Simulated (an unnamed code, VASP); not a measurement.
# One calculation of ZnSe, two programs

File INCAR:

```
SYSTEM = ZnSe
  ALGO = Normal
  DIPOL = 0.5 0.5 0.390
  EDIFF = 1E-6
  ENCUT = 400
  GGA = PE
  GGA_COMPAT = .FALSE.
  IDIPOL = 3
  ISIF = 2
  ISMEAR = 0
  IVDW = 12
  LASPH = .TRUE.
  LCHARG = .TRUE.
  LDIPOL = .TRUE.
  LELF = .TRUE.
  LREAL = .FALSE.
  LVACPOTAV = .TRUE.
  LVHAR = .TRUE.
  LWAVE = .FALSE.
  NBANDS = 26
  NELM = 120
  NELMDL = -8
  PREC = Accurate
  SIGMA = 0.05
```

The input KPOINTS:

```
k-points
0
G
  9 9 1
  0 0 0
```

POSCAR

```
ZnSe
1.0
    4.0653987105      0.0000000000      0.0000000000
   -2.0326993553      3.5207385598      0.0000000000
    0.0000000000      0.0000000000     18.0124956059
Zn Se
2 2
Direct
    0.3333333333      0.6666666667      0.2640526836
    1.0000000000      0.0000000000      0.5308812180
    0.6666666667      0.3333333333      0.2498265703
    0.6666666667      0.3333333333      0.5166551047
```

Input for the unnamed code:

```yaml
crystal:
  lattice:
    - [4.0653987105, 0.0, 0.0]
    - [-2.0326993553, 3.5207385598, 0.0]
    - [0.0, 0.0, 18.0124956059]
  atoms:
    - { symbol: Zn, position: [0.3333333333, 0.6666666667, 0.2640526836] }
    - { symbol: Se, position: [0.6666666667, 0.3333333333, 0.2498265703] }
    - { symbol: Zn, position: [1.0, 0.0, 0.530881218] }
    - { symbol: Se, position: [0.6666666667, 0.3333333333, 0.5166551047] }
basis:
  ecutwfc: 420
kpoints:
  mp_grid: { grid: [9, 9, 1] }
hamiltonian:
  xc: pbe
  pseudopotentials: { kind: paw, paw: { folder: soft_1 } }
  dispersion: d3bj
scf:
  occupations: { method: gaussian, width: 0.05 }
output:
  forces: true
  eigenvalues: true
  write_density: true
  write_potential: true
  elf: true
  volumetric_format: npy
efield:
  axis: 3
  dipole_correction: true
  ramp_width: 0.04
```

Alike in both runs: task single point; functional PBE; dispersion D3(BJ); k mesh 9 × 9 × 1; occupations gaussian, width 0.05 eV; no spin polarisation.

|  | VASP | unnamed code |
| --- | --- | --- |
| version | VASP 6.6.1 | unnamed code |
| potentials or method | VASP PAW PBE potentials, release 64 (Zn, Se), cutoff 400 eV | scalar-relativistic, plane waves, PAW |
| valence electrons in the cell | 36 | 56 |

```csv
,VASP,unnamed code,unnamed code less VASP
gap on the k mesh at the Fermi level (eV),1.34,1.34,-0.001
least direct gap on the mesh (eV),1.34,1.34,-0.001
rms of the force components (eV/Å),0.021,0.020,-0.0012
```

VASP's potentials hold 36 valence electrons a cell and the unnamed code's 56, so a difference there can come from the potentials and not from the codes. The unnamed code's warnings: xc potential rough in thin density.

Run times:

|  | unnamed code | VASP |
| --- | --- | --- |
| wall time | 14 s | not given |
| run on | 1 thread | 1 core |
| processor | Arm Neoverse V2 | Intel Xeon Platinum 8559C (Emerald Rapids) |
| launch command | `dft run input.yaml --threads 1 --pin off --max-ram 3072MiB --backend cpu --events-out ev --progress --plain --runs-dir out` | `mpirun -np 1 vasp_std > vasp.out` |

Each run was timed once on a shared host, so it is rough. A time includes anything else that the run computed. The unnamed code was a development build.
